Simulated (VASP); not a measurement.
Set up this calculation in VASP 6.6.1, as the native input.

| Quantity | Value |
| --- | --- |
| Task | single point |
| Functional | PBE |
| Potentials or basis | VASP PAW PBE potentials, release 64 (B, N, Sn_d) |
| Cutoff | 520 eV |
| k mesh | 1 × 1 × 1, shifted |
| Occupations | fermi-dirac, width 0.01 eV |
| Spin | no spin polarisation |
| Dipole correction | no |
| Further INCAR settings | LREAL = Auto; ALGO = Normal; EDIFF = 1e-06; NBANDS = 102 |

The structure of SnB17N18 (a cell with a defect) lies in POSCAR:

```
SnB17N18
1.0
    7.4650312809      0.0000000000      0.0000000000
   -3.7325156404      6.4649067293      0.0000000000
    0.0000000000      0.0000000000      6.4954828800
B N Sn
17 18 1
Direct
    0.0856696132      0.2100881314      0.2524381567
    0.2433108893      0.1200915058      0.7348811588
    0.0855181289      0.5430139529      0.2475909277
    0.2428872512      0.4593706127      0.7366039858
    0.0856250227      0.8771630083      0.2454014347
    0.2422984053      0.7895944349      0.7898382008
    0.4178555226      0.2086974571      0.2234912552
    0.5732181835      0.1182967678      0.7678497240
    0.4179625530      0.5436140412      0.2265500965
    0.4191169320      0.8766780929      0.2404199527
    0.5731353416      0.7915529989      0.7706944476
    0.7532575057      0.2105157838      0.2410017888
    0.9118481239      0.1242247151      0.7675272706
    0.7600196761      0.5476227849      0.1452965841
    0.9151519436      0.4573089321      0.8257734028
    0.7533727800      0.8775918070      0.2412237086
    0.9154698606      0.7949873193      0.8267082736
    0.1328650179      0.2343636264      0.7358451423
    0.1967890596      0.0998332763      0.2449672769
    0.1318769162      0.5664398674      0.7832843151
    0.1970148213      0.4328263857      0.2500736491
    0.1323938180      0.9022500572      0.7871431157
    0.1966922684      0.7661402343      0.2482345386
    0.4585587137      0.2092303618      0.6978292053
    0.5299863813      0.0994131997      0.2315040747
    0.4597372631      0.5832997689      0.7068138208
    0.5292786874      0.4323363707      0.2070807839
    0.4636960632      0.8997532896      0.7975008290
    0.5300693212      0.7659608993      0.2343939723
    0.7992599541      0.2356170528      0.7870557946
    0.8630987980      0.0996028814      0.2606037833
    0.8173172444      0.5769671505      0.8987981214
    0.8634255164      0.4321395719      0.2320292687
    0.7993224520      0.8995683387      0.7870531628
    0.8635623073      0.7671416500      0.2327818805
    0.6503664280      0.4943820738      0.5772012355
```

These files were run (other wordings do the same):

INCAR

```
SYSTEM = SnB17N18
PREC = Accurate ; ENCUT = 520
EDIFF = 1E-6 ; ISMEAR = -1
SIGMA = 0.01 ; LREAL = Auto
LASPH = .TRUE. ; NELM = 120
ALGO = Normal ; ISIF = 2
LWAVE = .FALSE. ; LCHARG = .FALSE.
GGA = PE ; NBANDS = 102
GGA_COMPAT = .FALSE.
```

KPOINTS

```
Automatic mesh
0
Gamma
  1 1 1
  0.25 0.25 0.25
```

Potentials or basis: VASP PAW PBE potentials, release 64 (B, N, Sn_d).

Command:

```bash
$ cat potpaw_PBE.64/B/POTCAR potpaw_PBE.64/N/POTCAR potpaw_PBE.64/Sn_d/POTCAR > POTCAR
$ mpirun -np 1 vasp_std > vasp.out
```

Results of the run:

- Pressure: 10.2 GPa
- Largest force: 0.254 eV/Å
- Band gap on the k mesh: zero (an odd number of electrons rules out a gap without spin polarisation)

Caveat: the k points lie up to 0.49 Å⁻¹ apart, too coarse for converged energies and pressures of a metal; spin-orbit coupling is left out, which moves the levels of the heavy elements; an odd number of electrons without spin polarisation forces a metal; a magnetic or distorted state may lie lower.

Wall time 12 min on 1 thread of Intel Xeon 8259CL, on a shared host, peak memory 0.45 GiB.
